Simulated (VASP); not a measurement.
# KCaZn4 (I4/mmm) in VASP: further runs

The runs below take KCaZn4 through single point, relaxation of cell and atoms, with PBE.

Program: VASP 6.6.1. These are calculated values, not measurements. Logs are shortened: lines on timing, memory, paths and dates and some standing lists are left out, and cuts for length are marked.

### 1 The cell of the first run

It takes space group I4/mmm (No. 139, tetragonal). The conventional cell has a = 5.291 Å, b = 5.291 Å, c = 11.098 Å, α = 90.00°, β = 90.00°, γ = 90.00°. K (site symmetry 4/mmm) has 8 Zn at 3.35 Å and 4 Ca at 3.74 Å within 4.4 Å. Within 4.4 Å of Ca (site symmetry 4/mmm) lie 8 Zn at 3.35 Å and 4 K at 3.74 Å. Within 3.5 Å of Zn (site symmetry 2/m) lie 4 Zn at 2.65 Å and 2 K at 3.35 Å and 2 Ca at 3.35 Å.

The cell was generated, and may not be a known phase.

### 2 Single point, PBE

File INCAR:

```
SYSTEM = KCaZn4
PREC = Accurate ; ENCUT = 520
EDIFF = 1E-6 ; ISMEAR = 0
SIGMA = 0.2 ; LREAL = .False.
LASPH = .True. ; NELM = 80
ALGO = Normal ; ISIF = 2
LWAVE = .False. ; LCHARG = .True.
GGA = PE ; LELF = .True.
LVHAR = .True. ; NBANDS = 42
```

File KPOINTS:

```
Automatic mesh
0
Gamma
  4 4 4
  0 0 0
```

File POSCAR:

```
KCaZn4
1.0
   -2.6456482177      2.6456482177      5.5492199388
    2.6456482177     -2.6456482177      5.5492199388
    2.6456482177      2.6456482177     -5.5492199388
K Ca Zn
1 1 4
Direct
    0.0000000000      0.0000000000      0.0000000000
    0.5000000000      0.5000000000      0.0000000000
    0.5000000000      0.5000000000      0.5000000000
    0.0000000000      0.0000000000      0.5000000000
    0.5000000000      0.0000000000      0.0000000000
    0.0000000000      0.5000000000      0.0000000000
```

Potentials or basis: VASP PAW PBE potentials, release 64 (K_sv, Ca_sv, Zn).

Started as:

```
cat potpaw_PBE.64/K_sv/POTCAR potpaw_PBE.64/Ca_sv/POTCAR potpaw_PBE.64/Zn/POTCAR > POTCAR
mpirun -np 1 vasp_std > vasp.out
```

OUTCAR:

```text
SYSTEM = KCaZn4
   PREC = Accurate
   ENCUT = 520
   EDIFF = 1E-6
   ISMEAR = 0
   LREAL = .False.
   LASPH = .True.
   NELM = 80
   ISIF = 2
   GGA = PE

 ion  position               nearest neighbor table
   1  0.000  0.000  0.000-   3 3.35   4 3.35   5 3.35   6 3.35   4 3.35   6 3.35   5 3.35   3 3.35

   2  0.500  0.500  0.000-
   3  0.500  0.500  0.500-   5 2.65   6 2.65   5 2.65   6 2.65   1 3.35   1 3.35
   4  0.000  0.000  0.500-   5 2.65   6 2.65   6 2.65   5 2.65   1 3.35   1 3.35
   5  0.500  0.000  0.000-   3 2.65   4 2.65   3 2.65   4 2.65   1 3.35   1 3.35
   6  0.000  0.500  0.000-   3 2.65   4 2.65   4 2.65   3 2.65   1 3.35   1 3.35

  LATTYP: Found a body centered tetragonal cell.
 ALAT       =     5.2912964354
 C/A-ratio  =     2.0974897198

  Lattice vectors:

 A1 = (  -2.6456482177,   2.6456482177,   5.5492199388)
 A2 = (   2.6456482177,  -2.6456482177,   5.5492199388)
 A3 = (   2.6456482177,   2.6456482177,  -5.5492199388)

Analysis of symmetry for initial positions (statically):
=====================================================================
 Subroutine PRICEL returns:
 Original cell was already a primitive cell.

 Routine SETGRP: Setting up the symmetry group for a
 body centered tetragonal supercell.

 Subroutine GETGRP returns: Found 16 space group operations
 (whereof 16 operations were pure point group operations)
 out of a pool of 16 trial point group operations.

The static configuration has the point symmetry D_4h.

Analysis of symmetry for dynamics (positions and initial velocities):
=====================================================================
 Subroutine PRICEL returns:
 Original cell was already a primitive cell.

 Routine SETGRP: Setting up the symmetry group for a
 body centered tetragonal supercell.

 Subroutine GETGRP returns: Found 16 space group operations
 (whereof 16 operations were pure point group operations)
 out of a pool of 16 trial point group operations.

The dynamic configuration has the point symmetry D_4h.

 Subroutine INISYM returns: Found 16 space group operations
 (whereof 16 operations are pure point group operations),
 and found     1 'primitive' translations

----------------------------------------------------------------------------------------

                                     Primitive cell

  volume of cell :     155.3660

  direct lattice vectors                    reciprocal lattice vectors
    -2.645648218  2.645648218  5.549219939     0.000000000  0.188989601  0.090102754
     2.645648218 -2.645648218  5.549219939     0.188989601  0.000000000  0.090102754
     2.645648218  2.645648218 -5.549219939     0.188989601  0.188989601  0.000000000

  length of vectors
     6.692738671  6.692738671  6.692738671     0.209369471  0.209369471  0.267271656

  position of ions in fractional coordinates (direct lattice)
     0.000000000  0.000000000  0.000000000
     0.500000000  0.500000000  0.000000000
     0.500000000  0.500000000  0.500000000
     0.000000000  0.000000000  0.500000000
     0.500000000  0.000000000  0.000000000
     0.000000000  0.500000000  0.000000000

  ion indices of the primitive-cell ions
   primitive index   ion index
                 1           1
                 2           2
                 3           3
                 4           4
                 5           5
                 6           6

----------------------------------------------------------------------------------------

 KPOINTS: Automatic mesh

Automatic generation of k-mesh.
 Grid dimensions read from file:
 generate k-points for:    4    4    4

 Generating k-lattice:

  Cartesian coordinates                     Fractional coordinates (reciprocal lattice)
     0.000000000  0.047247400  0.022525689     0.250000000  0.000000000  0.000000000
     0.047247400  0.000000000  0.022525689     0.000000000  0.250000000  0.000000000
     0.047247400  0.047247400  0.000000000     0.000000000  0.000000000  0.250000000

  Length of vectors
     0.052342368  0.052342368  0.066817914

  Shift w.r.t. Gamma in fractional coordinates (k-lattice)
     0.000000000  0.000000000  0.000000000

 Subroutine IBZKPT returns following result:
 ===========================================

 Found     13 irreducible k-points:

 Following reciprocal coordinates:
            Coordinates               Weight
  0.000000  0.000000  0.000000      1.000000
  0.250000  0.000000 -0.000000      8.000000
  0.500000  0.000000 -0.000000      4.000000
  0.250000  0.250000 -0.000000      8.000000
  0.500000  0.250000 -0.000000     16.000000
 -0.250000  0.250000  0.000000      4.000000
  0.500000  0.500000 -0.000000      2.000000
  0.250000  0.250000  0.250000      2.000000
 -0.250000  0.250000  0.250000      4.000000
  0.500000  0.500000  0.250000      4.000000
 -0.250000  0.500000  0.250000      8.000000
 -0.250000 -0.250000  0.250000      2.000000
  0.500000  0.500000  0.500000      1.000000
   k-points           NKPTS =     13   k-points in BZ     NKDIM =     13   number of bands    NBANDS=     42
   number of dos      NEDOS =    301   number of ions     NIONS =      6
   total plane-waves  NPLWV = 125000
   dimension x,y,z NGX =    50 NGY =   50 NGZ =   50
   dimension x,y,z NGXF=   100 NGYF=  100 NGZF=  100
   ions per type =               1   1   4
   NGX,Y,Z   is equivalent  to a cutoff of  12.42, 12.42, 12.42 a.u.
   NGXF,Y,Z  is equivalent  to a cutoff of  24.84, 24.84, 24.84 a.u.
 SYSTEM =  KCaZn4
   PREC   = accura    normal or accurate (medium, high low for compatibility)
   ISTART =      0    job   : 0-new  1-cont  2-samecut
   ICHARG =      2    charge: 1-file 2-atom 10-const
   ISPIN  =      1    spin polarized calculation?
   LNONCOLLINEAR =      F non collinear calculations
   LSORBIT =      F    spin-orbit coupling
   LASPH  =      T    aspherical Exc in radial PAW
   ENCUT  =  520.0 eV  38.22 Ry    6.18 a.u.  12.44 12.44 12.44*2*pi/ulx,y,z
   NELM   =     80;   NELMIN=  2; NELMDL= -5     # of ELM steps
   EDIFF  = 0.1E-05   stopping-criterion for ELM
   LREAL  =      F    real-space projection
   EDIFFG = 0.1E-04   stopping-criterion for IOM
   NSW    =      0    number of steps for IOM
   IBRION =     -1    ionic relax: 0-MD 1-quasi-New 2-CG
   NFREE  =      0    steps in history (QN), initial steepest desc. (CG)
   ISIF   =      2    stress and relaxation
   ISYM   =      2    0-nonsym 1-usesym 2-fastsym
   POTIM  = 0.5000    time-step for ionic-motion
   TEBEG  =    0.0;   TEEND  =   0.0 temperature during run
   PSTRESS=    0.0 pullay stress
   NELECT =      67.0000    total number of electrons
   NUPDOWN=      -1.0000    fix difference up-down
   EMIN   =  10.00;   EMAX   =-10.00  energy-range for DOS
   EFERMI =   0.00;   METHOD = LEGACY
   ISMEAR =     0;   SIGMA  =   0.20  broadening in eV -4-tet -1-fermi 0-gaus
   EFERMI_NEDOS =   21; number of points for ismear=-14 and -15
   IALGO  =     38    algorithm
   IMIX   =      4    mixing-type and parameters
     AMIX     =   0.40;   BMIX     =  1.00
     AMIX_MAG =   1.60;   BMIX_MAG =  1.00
  volume/ion in A,a.u.               =      25.89       174.74
  Fermi-wavevector in a.u.,A,eV,Ry     =   1.236842  2.337293 20.813911  1.529779
  Thomas-Fermi vector in A             =   2.371434
   LORBIT       =      0    0 simple, 1 ext, 2 COOP (PROOUT), +10 PAW based schemes
   GGA     = PE    functional components
   LHFCALC =     F    Hartree Fock is set to
   AEXX    =    0.0000 exact exchange contribution
   IVDW    =     0    specifies the selected vdW correction
   LEPSILON=     F    determine dielectric tensor
   LRPA    =     F    only Hartree local field effects (RPA)
 non-spin polarized calculation
 Gauss-broadening in eV      SIGMA  =   0.20
  energy-cutoff  :      520.00
  volume of cell :      155.37
 maximum number of plane-waves:      4221
 NGX is ok and might be reduce to    50

 number of electron      67.0000002 magnetization

 Free energy of the ion-electron system (eV)
  ---------------------------------------------------
  ext. energy  EPLUGINS =         0.00000000
  ---------------------------------------------------
  free energy    TOTEN  =        -6.92756854 eV

  energy without entropy =       -6.87000757  energy(sigma->0) =       -6.89878805

 E-fermi :   1.6208     XC(G=0):  -8.9342

 val. band max:        1.5320112074   @ k =   0.5000   0.2500  -0.0000
 cond. band min:       1.6764535972   @ k =   0.5000   0.5000  -0.0000
 fundamental gap:      0.1444423897
 Fermi energy:         1.6207704762

 k-point     1 :       0.0000    0.0000    0.0000
  band No.  band energies     occupation
      1     -40.6902      2.00000
      2     -29.4272      2.00000
      3     -21.7409      2.00000
      4     -21.7409      2.00000
      5     -21.5689      2.00000
      6     -13.0065      2.00000
[... 34 lines left out ...]
     41       4.4787      0.00000
     42       4.5476      0.00000

 k-point     2 :       0.2500    0.0000   -0.0000
  band No.  band energies     occupation
      1     -40.6901      2.00000
      2     -29.4271      2.00000
      3     -21.7417      2.00000
      4     -21.7408      2.00000
      5     -21.5691      2.00000
      6     -13.0162      2.00000
[... 34 lines left out ...]
     41       4.3447      0.00000
     42       4.7865      0.00000

 k-point     3 :       0.5000    0.0000   -0.0000
  band No.  band energies     occupation
      1     -40.6901      2.00000
      2     -29.4270      2.00000
      3     -21.7424      2.00000
      4     -21.7406      2.00000
      5     -21.5692      2.00000
      6     -13.0260      2.00000
[... 402 lines left out ...]
      4     -21.7410      2.00000
      5     -21.5695      2.00000
      6     -13.0080      2.00000
[... 34 lines left out ...]
     41       4.2462      0.00000
     42       5.4851      0.00000

 k-point    13 :       0.5000    0.5000    0.5000
  band No.  band energies     occupation
      1     -40.6901      2.00000
      2     -29.4271      2.00000
      3     -21.7411      2.00000
      4     -21.7411      2.00000
      5     -21.5700      2.00000
      6     -13.0095      2.00000
[... 34 lines left out ...]
     41       4.0811      0.00000
     42       5.8955      0.00000

------------------------ aborting loop because EDIFF is reached ----------------------------------------

  FORCE on cell =-STRESS in cart. coord.  units (eV):
  Direction    XX          YY          ZZ          XY          YZ          ZX
  --------------------------------------------------------------------------------------
  -------------------------------------------------------------------------------------
  Total        0.5169328      0.5169328     -0.1187652      0.0000000      0.0000000      0.0000000
  in kB        5.3307527      5.3307527     -1.2247394      0.0000000      0.0000000      0.0000000
  external PRESSURE =       3.1455887 kB  Pullay stress =       0.0000000 kB

 VOLUME and BASIS-vectors are now :
 -----------------------------------------------------------------------------
  energy-cutoff  :      520.00
  volume of cell :      155.37
      direct lattice vectors                 reciprocal lattice vectors
    -2.645648218  2.645648218  5.549219939     0.000000000  0.188989601  0.090102754
     2.645648218 -2.645648218  5.549219939     0.188989601  0.000000000  0.090102754
     2.645648218  2.645648218 -5.549219939     0.188989601  0.188989601  0.000000000

 POSITION                                       TOTAL-FORCE (eV/Angst)
 -----------------------------------------------------------------------------------
      0.00000      0.00000      0.00000         0.000000      0.000000      0.000000
      0.00000      0.00000      5.54922         0.000000     -0.000000     -0.000000
      1.32282      1.32282      2.77461        -0.000000      0.000000      0.000000
      1.32282      1.32282     -2.77461         0.000000     -0.000000      0.000000
     -1.32282      1.32282      2.77461        -0.000000     -0.000000      0.000000
      1.32282     -1.32282      2.77461        -0.000000      0.000000     -0.000000
 -----------------------------------------------------------------------------------
    total drift:                                0.000000     -0.000000      0.000000

  FREE ENERGIE OF THE ION-ELECTRON SYSTEM (eV)
  ---------------------------------------------------
  free  energy   TOTEN  =        -6.9275685360 eV

  energy  without entropy=       -6.8700075659  energy(sigma->0) =       -6.89878805
```

Run time: 2 min. Hardware: 1 thread of Intel Xeon Platinum 8375C at 2.90GHz (Ice Lake), shared host; peak memory 0.38 GiB.

Results:

```yaml
Free_energy: -6.9276 eV
Pressure: 0.3 GPa
Band_gap_on_the_k_mesh: zero (an odd number of electrons rules out a gap without spin polarisation)
```

Stress tensor (GPa, compression positive):
```
 0.53  0.00  0.00
 0.00  0.53  0.00
 0.00  0.00 -0.12
```

### 3 Relaxation of cell and atoms, PBE

This run uses another cell than the first one, of 19.54 Å³/atom.

File INCAR:

```
SYSTEM = KCaZn4
  PREC = Accurate
  ENCUT = 600
  EDIFF = 1E-7
  ISMEAR = 0
  SIGMA = 0.2
  LREAL = .FALSE.
  LASPH = .TRUE.
  NELM = 100
  ALGO = Normal
  ISIF = 3
  LWAVE = .FALSE.
  LCHARG = .FALSE.
  GGA = PE
  IBRION = 2
  NSW = 36
  EDIFFG = -0.08
```

File KPOINTS:

```
Automatic mesh
0
G
  4 4 4
  0 0 0
```

Edit POSCAR of step 2 so:

```diff
@@ -2,5 +2,5 @@
 1.0
-   -2.6456482177      2.6456482177      5.5492199388
-    2.6456482177     -2.6456482177      5.5492199388
-    2.6456482177      2.6456482177     -5.5492199388
+   -2.7151186200      2.7151186200      3.9768185900
+    2.7151186200     -2.7151186200      3.9768185900
+    2.7151186200      2.7151186200     -3.9768185900
 K Ca Zn
```

Potentials or basis: VASP PAW PBE potentials, release 64 (K_sv, Ca_sv, Zn).

Started as:

```
cat potpaw_PBE.64/K_sv/POTCAR potpaw_PBE.64/Ca_sv/POTCAR potpaw_PBE.64/Zn/POTCAR > POTCAR
mpirun -np 1 vasp_std > vasp.out
```

Wall time 15 min (1 thread of Intel Xeon Platinum 8375C at 2.90GHz (Ice Lake), shared host); peak memory 0.38 GiB.

The run converged. Its results:

* Free energy: -6.9029 eV
* Relaxed volume: 25.93 Å³/atom
* Relaxed cell: a = 6.671 Å, b = 6.671 Å, c = 6.671 Å, α = 133.07°, β = 133.07°, γ = 68.55°
* Space group after relaxing (to 0.1 Å): I4/mmm (No. 139)
* Energy gained by relaxing: 569.5 meV/atom
* Ionic steps: 12
* Pressure after relaxing: 0.2 GPa
* Band gap on the k mesh: zero (an odd number of electrons rules out a gap without spin polarisation)

Stress tensor (GPa, compression positive):
```
0.19 0.00 0.00
0.00 0.19 0.00
0.00 0.00 0.08
```

Step by step:
| step | energy change (eV) | largest force (eV/Å) | pressure (GPa) | volume (Å³) |
| --- | --- | --- | --- | --- |
| 1 | 0.0000 | 0.0000 | 19.17 | 117.27 |
| 2 | -2.7694 | 0.0000 | 1.23 | 161.16 |
| 3 | -2.8537 | 0.0000 | -0.15 | 170.00 |
| 4 | -2.7999 | 0.0000 | -2.01 | 188.58 |
| 5 | -2.8647 | 0.0000 | -0.96 | 176.75 |
| 6 | -3.0161 | 0.0000 | -1.00 | 173.92 |
| 7 | -3.3328 | 0.0000 | -1.14 | 164.26 |
| 8 | -2.2078 | 0.0000 | 5.91 | 140.70 |
| 9 | -3.4051 | 0.0000 | -0.74 | 160.73 |
| 10 | -3.4120 | 0.0000 | -0.43 | 159.05 |
| 11 | -3.4122 | 0.0000 | -0.51 | 159.48 |
| 12 | -3.4171 | 0.0000 | 0.15 | 155.60 |

Final structure:
```xyz
6
Lattice="-2.6564 2.6564 5.5127 2.6564 -2.6564 5.5127 2.6564 2.6564 -5.5127" Properties=species:S:1:pos:R:3 pbc="T T T"
K     0.0000    0.0000    0.0000
Ca    2.6564    2.6564    0.0000
Zn    1.3282    1.3282    2.7563
Zn    1.3282    1.3282   -2.7563
Zn    1.3282    3.9846   -2.7563
Zn   -1.3282    1.3282    8.2690
```

Levels at points of the mesh, in eV from the Fermi level:
```csv
k point,band 29,band 30,band 31,band 32,band 33,band 34,band 35,band 36,band 37,band 38
"(0.00, 0.00, 0.00)",-6.38,-1.77,-1.77,-1.44,-1.11,-0.65,-0.04,0.84,1.42,1.89
"(0.50, 0.00, 0.00)",-5.66,-5.65,-1.00,-0.76,-0.74,-0.65,-0.12,0.06,1.62,2.24
"(0.50, 0.50, 0.00)",-4.63,-4.39,-4.34,-4.18,-0.31,0.04,0.29,1.62,2.08,2.61
"(0.50, 0.50, 0.50)",-6.38,-3.06,-1.80,-1.58,-1.55,-1.55,1.00,1.00,1.61,2.01
```

Caveat: the volume moved by over 15 % at a fixed basis, so the end points are rough.

The gap in the log of VASP goes by the Fermi energy; the results here count the filled bands.